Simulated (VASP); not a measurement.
# InGaP2 (R3m) in VASP: single point with LDA

Aim: the single point of InGaP2 with LDA.

Program: VASP 6.6.1. These are calculated values, not measurements. Logs are shortened: lines on timing, memory, paths and dates and some standing lists are left out, and cuts for length are marked.

### 1 The cell of the first run

It takes space group R3m (No. 160, trigonal). The conventional cell has a = 4.055 Å, b = 4.055 Å, c = 19.903 Å, α = 90.00°, β = 90.00°, γ = 120.00°. In (site symmetry 3m) has 4 P at 2.52 to 2.58 Å within 3.3 Å. Within 3.1 Å of Ga (site symmetry 3m) lie 4 P at 2.38 to 2.45 Å. Within 3.1 Å of P (site symmetry 3m) lie 1 Ga at 2.38 Å and 3 In at 2.52 Å. Within 3.2 Å of P (site symmetry 3m) lie 3 Ga at 2.45 Å and 1 In at 2.58 Å.

### 2 Single point, LDA

INCAR reads:

```
SYSTEM = InGaP2
  ALGO = Normal
  EDIFF = 1E-6
  ENCUT = 500
  GGA_COMPAT = .False.
  ISIF = 2
  ISMEAR = -1
  LASPH = .True.
  LCHARG = .False.
  LREAL = .False.
  LWAVE = .False.
  NBANDS = 26
  NELM = 120
  PREC = Accurate
  SIGMA = 0.02
```

KPOINTS reads:

```
k-points
0
Gamma
  4 4 4
  0 0 0
```

POSCAR reads:

```
InGaP2
1.0
    2.0273717700      1.1705036300      6.6343427700
   -2.0273717700      1.1705036300      6.6343427700
    0.0000000000     -2.3410072700      6.6343427700
In Ga P
1 1 2
Direct
    0.5002470011      0.5002470011      0.5002469989
    0.0002189998      0.0002189998      0.0002189998
    0.1195750002      0.1195750002      0.1195749997
    0.6299580010      0.6299580010      0.6299579983
```

Potentials or basis: VASP PAW LDA potentials, release 64 (In_d, Ga_d, P).

Started as:

```bash
> cat potpaw_LDA.64/In_d/POTCAR potpaw_LDA.64/Ga_d/POTCAR potpaw_LDA.64/P/POTCAR > POTCAR
> mpirun -np 1 vasp_std > vasp.out
```

OUTCAR:

```text
SYSTEM = InGaP2
   EDIFF = 1E-6
   ENCUT = 500
   ISIF = 2
   ISMEAR = -1
   LASPH = .True.
   LREAL = .False.
   NELM = 120
   PREC = Accurate

 ion  position               nearest neighbor table
   1  0.500  0.500  0.500-   3 2.52   3 2.52   3 2.52   4 2.58
   2  0.000  0.000  0.000-   3 2.38   4 2.45   4 2.45   4 2.45
   3  0.120  0.120  0.120-   2 2.38   1 2.52   1 2.52   1 2.52
   4  0.630  0.630  0.630-   2 2.45   2 2.45   2 2.45   1 2.58

  LATTYP: Found a trigonal (rhomboedric) cell.
 ALAT       =     7.0352554347
 COS(alpha) =     0.8339124638

  Lattice vectors:

 A1 = (   2.0273717700,   1.1705036300,   6.6343427700)
 A2 = (  -2.0273717700,   1.1705036300,   6.6343427700)
 A3 = (   0.0000000000,  -2.3410072700,   6.6343427700)

Analysis of symmetry for initial positions (statically):
=====================================================================
 Subroutine PRICEL returns:
 Original cell was already a primitive cell.

 Routine SETGRP: Setting up the symmetry group for a
 trigonal (rhombohedral) supercell.

 Subroutine GETGRP returns: Found  6 space group operations
 (whereof  6 operations were pure point group operations)
 out of a pool of 12 trial point group operations.

The static configuration has the point symmetry C_3v.

Analysis of symmetry for dynamics (positions and initial velocities):
=====================================================================
 Subroutine PRICEL returns:
 Original cell was already a primitive cell.

 Routine SETGRP: Setting up the symmetry group for a
 trigonal (rhombohedral) supercell.

 Subroutine GETGRP returns: Found  6 space group operations
 (whereof  6 operations were pure point group operations)
 out of a pool of 12 trial point group operations.

The dynamic configuration has the point symmetry C_3v.

 Subroutine INISYM returns: Found  6 space group operations
 (whereof  6 operations are pure point group operations),
 and found     1 'primitive' translations

----------------------------------------------------------------------------------------

                                     Primitive cell

  volume of cell :      94.4616

  direct lattice vectors                    reciprocal lattice vectors
     2.027371770  1.170503630  6.634342770     0.246624722  0.142388850  0.050243610
    -2.027371770  1.170503630  6.634342770    -0.246624722  0.142388850  0.050243610
     0.000000000 -2.341007270  6.634342770     0.000000000 -0.284777701  0.050243610

  length of vectors
     7.035255435  7.035255435  7.035255434     0.289176000  0.289176000  0.289176000

  position of ions in fractional coordinates (direct lattice)
     0.500247001  0.500247001  0.500246999
     0.000219000  0.000219000  0.000219000
     0.119575000  0.119575000  0.119575000
     0.629958001  0.629958001  0.629957998

  ion indices of the primitive-cell ions
   primitive index   ion index
                 1           1
                 2           2
                 3           3
                 4           4

----------------------------------------------------------------------------------------

 KPOINTS: k-points

Automatic generation of k-mesh.
 Grid dimensions read from file:
 generate k-points for:    4    4    4

 Generating k-lattice:

  Cartesian coordinates                     Fractional coordinates (reciprocal lattice)
     0.061656181  0.035597213  0.012560903     0.250000000  0.000000000  0.000000000
    -0.061656181  0.035597213  0.012560903     0.000000000  0.250000000  0.000000000
     0.000000000 -0.071194425  0.012560903     0.000000000  0.000000000  0.250000000

  Length of vectors
     0.072294000  0.072294000  0.072294000

  Shift w.r.t. Gamma in fractional coordinates (k-lattice)
     0.000000000  0.000000000  0.000000000

 Subroutine IBZKPT returns following result:
 ===========================================

 Found     13 irreducible k-points:

 Following reciprocal coordinates:
            Coordinates               Weight
  0.000000  0.000000  0.000000      1.000000
  0.250000  0.000000  0.000000      6.000000
  0.500000  0.000000  0.000000      3.000000
  0.250000  0.250000  0.000000      6.000000
  0.500000  0.250000  0.000000     12.000000
 -0.250000  0.250000  0.000000      6.000000
  0.500000  0.500000  0.000000      3.000000
  0.250000  0.250000  0.250000      2.000000
  0.500000  0.250000  0.250000      6.000000
 -0.250000  0.250000  0.250000      6.000000
  0.500000  0.500000  0.250000      6.000000
 -0.250000  0.500000  0.250000      6.000000
  0.500000  0.500000  0.500000      1.000000
   k-points           NKPTS =     13   k-points in BZ     NKDIM =     13   number of bands    NBANDS=     26
   number of dos      NEDOS =    301   number of ions     NIONS =      4
   total plane-waves  NPLWV = 157464
   dimension x,y,z NGX =    54 NGY =   54 NGZ =   54
   dimension x,y,z NGXF=   108 NGYF=  108 NGZF=  108
   ions per type =               1   1   2
   NGX,Y,Z   is equivalent  to a cutoff of  12.76, 12.76, 12.76 a.u.
   NGXF,Y,Z  is equivalent  to a cutoff of  25.52, 25.52, 25.52 a.u.
 SYSTEM =  InGaP2
   PREC   = accura    normal or accurate (medium, high low for compatibility)
   ISTART =      0    job   : 0-new  1-cont  2-samecut
   ICHARG =      2    charge: 1-file 2-atom 10-const
   ISPIN  =      1    spin polarized calculation?
   LNONCOLLINEAR =      F non collinear calculations
   LSORBIT =      F    spin-orbit coupling
   LASPH  =      T    aspherical Exc in radial PAW
   ENCUT  =  500.0 eV  36.75 Ry    6.06 a.u.  12.83 12.83 12.83*2*pi/ulx,y,z
   NELM   =    120;   NELMIN=  2; NELMDL= -5     # of ELM steps
   EDIFF  = 0.1E-05   stopping-criterion for ELM
   LREAL  =      F    real-space projection
[... 7 lines left out ...]
   TEBEG  =    0.0;   TEEND  =   0.0 temperature during run
   PSTRESS=    0.0 pullay stress
   NELECT =      36.0000    total number of electrons
   NUPDOWN=      -1.0000    fix difference up-down
   EMIN   =  10.00;   EMAX   =-10.00  energy-range for DOS
   EFERMI =   0.00;   METHOD = LEGACY
   ISMEAR =    -1;   SIGMA  =   0.02  broadening in eV -4-tet -1-fermi 0-gaus
   EFERMI_NEDOS =   21; number of points for ismear=-14 and -15
   IALGO  =     38    algorithm
   IMIX   =      4    mixing-type and parameters
     AMIX     =   0.40;   BMIX     =  1.00
     AMIX_MAG =   1.60;   BMIX_MAG =  1.00
  volume/ion in A,a.u.               =      23.62       159.36
  Fermi-wavevector in a.u.,A,eV,Ry     =   1.186927  2.242966 19.167819  1.408795
  Thomas-Fermi vector in A             =   2.323089
   LORBIT       =      0    0 simple, 1 ext, 2 COOP (PROOUT), +10 PAW based schemes
   GGA     = CA    functional components
   LHFCALC =     F    Hartree Fock is set to
   AEXX    =    0.0000 exact exchange contribution
   IVDW    =     0    specifies the selected vdW correction
   LEPSILON=     F    determine dielectric tensor
   LRPA    =     F    only Hartree local field effects (RPA)
 non-spin polarized calculation
  energy-cutoff  :      500.00
  volume of cell :       94.46
 maximum number of plane-waves:      2437
 NGX is ok and might be reduce to    54
   NGX = 25   NGY = 25   NGZ = 25

 number of electron      35.9999996 magnetization

 Free energy of the ion-electron system (eV)
  ---------------------------------------------------
  ext. energy  EPLUGINS =         0.00000000
  ---------------------------------------------------
  free energy    TOTEN  =       -19.76249802 eV

  energy without entropy =      -19.76249635  energy(sigma->0) =      -19.76249718

 E-fermi :   4.6825     XC(G=0):  -9.6899

 val. band max:        4.4897757081   @ k =   0.0000   0.0000   0.0000
 cond. band min:       4.8614272836   @ k =   0.0000   0.0000   0.0000
 fundamental gap:      0.3716515756
 Fermi energy:         4.6825367671

 k-point     1 :       0.0000    0.0000    0.0000
  band No.  band energies     occupation
      1     -10.3798      2.00000
      2     -10.3212      2.00000
      3     -10.3212      2.00000
      4     -10.2664      2.00000
      5     -10.2664      2.00000
      6      -9.7452      2.00000
[... 18 lines left out ...]
     25       9.1705      0.00000
     26      11.7654      0.00000

 k-point     2 :       0.2500    0.0000    0.0000
  band No.  band energies     occupation
      1     -10.3751      2.00000
      2     -10.3349      2.00000
      3     -10.3097      2.00000
      4     -10.2716      2.00000
      5     -10.2638      2.00000
      6      -9.7810      2.00000
[... 18 lines left out ...]
     25      10.6804      0.00000
     26      11.2843      0.00000

 k-point     3 :       0.5000    0.0000    0.0000
  band No.  band energies     occupation
      1     -10.3775      2.00000
      2     -10.3420      2.00000
      3     -10.3007      2.00000
      4     -10.2763      2.00000
      5     -10.2587      2.00000
      6      -9.8307      2.00000
[... 18 lines left out ...]
     25      10.8800      0.00000
     26      11.2193      0.00000

 k-point     4 :       0.2500    0.2500    0.0000
  band No.  band energies     occupation
      1     -10.3757      2.00000
      2     -10.3351      2.00000
      3     -10.3100      2.00000
      4     -10.2716      2.00000
      5     -10.2640      2.00000
      6      -9.7804      2.00000
[... 18 lines left out ...]
     25      10.6652      0.00000
     26      11.0485      0.00000
[... 177 lines left out ...]
      1     -10.3760      2.00000
      2     -10.3350      2.00000
      3     -10.3097      2.00000
      4     -10.2718      2.00000
      5     -10.2639      2.00000
      6      -9.7833      2.00000
[... 18 lines left out ...]
     25      10.7292      0.00000
     26      11.2091      0.00000

 k-point    12 :      -0.2500    0.5000    0.2500
  band No.  band energies     occupation
      1     -10.3713      2.00000
      2     -10.3473      2.00000
      3     -10.3040      2.00000
      4     -10.2730      2.00000
      5     -10.2639      2.00000
      6      -9.8099      2.00000
[... 18 lines left out ...]
     25      11.0147      0.00000
     26      11.1554      0.00000

 k-point    13 :       0.5000    0.5000    0.5000
  band No.  band energies     occupation
      1     -10.3784      2.00000
      2     -10.3206      2.00000
      3     -10.3206      2.00000
      4     -10.2659      2.00000
      5     -10.2659      2.00000
      6      -9.7497      2.00000
[... 18 lines left out ...]
     25       9.4264      0.00000
     26      10.5965      0.00000

------------------------ aborting loop because EDIFF is reached ----------------------------------------

  FORCE on cell =-STRESS in cart. coord.  units (eV):
  Direction    XX          YY          ZZ          XY          YZ          ZX
  --------------------------------------------------------------------------------------
  -------------------------------------------------------------------------------------
  Total       -2.3402498     -2.3402497     -2.8932550      0.0000000      0.0000000     -0.0000000
  in kB      -39.6933244    -39.6933242    -49.0729280      0.0000000      0.0000000     -0.0000000
  external PRESSURE =     -42.8198589 kB  Pullay stress =       0.0000000 kB

 VOLUME and BASIS-vectors are now :
 -----------------------------------------------------------------------------
  energy-cutoff  :      500.00
  volume of cell :       94.46
      direct lattice vectors                 reciprocal lattice vectors
     2.027371770  1.170503630  6.634342770     0.246624722  0.142388850  0.050243610
    -2.027371770  1.170503630  6.634342770    -0.246624722  0.142388850  0.050243610
     0.000000000 -2.341007270  6.634342770     0.000000000 -0.284777701  0.050243610

 POSITION                                       TOTAL-FORCE (eV/Angst)
 -----------------------------------------------------------------------------------
      0.00000      0.00000      9.95643         0.000000     -0.000000      0.013530
      0.00000     -0.00000      0.00436         0.000000     -0.000000      0.049442
      0.00000     -0.00000      2.37990         0.000000      0.000000     -0.006387
      0.00000      0.00000     12.53807         0.000000      0.000000     -0.056585
 -----------------------------------------------------------------------------------
    total drift:                                0.000000     -0.000003      0.000359

  FREE ENERGIE OF THE ION-ELECTRON SYSTEM (eV)
  ---------------------------------------------------
  free  energy   TOTEN  =       -19.7624980233 eV

  energy  without entropy=      -19.7624963452  energy(sigma->0) =      -19.76249718
```

It took 84 s on 1 thread of Intel Xeon 8481C, shared host; peak memory 0.31 GiB.

What came out:

```
Free energy            : -19.7625 eV
Pressure               : -4.3 GPa
Largest force          : 0.057 eV/Å
Band gap on the k mesh : 0.37 eV
```

Forces on the atoms (eV/Å):
```
In   0.000  0.000  0.014
Ga   0.000  0.000  0.049
P    0.000  0.000 -0.006
P    0.000  0.000 -0.057
```

Stress tensor (GPa, compression positive):
```
-3.97  0.00  0.00
 0.00 -3.97  0.00
 0.00  0.00 -4.91
```

Caveat: the k points lie up to 0.45 Å⁻¹ apart; semilocal functionals underestimate gaps, and a narrow one can read as zero; spin-orbit coupling is left out, which moves the levels of the heavy elements. A k mesh can miss the band edges.
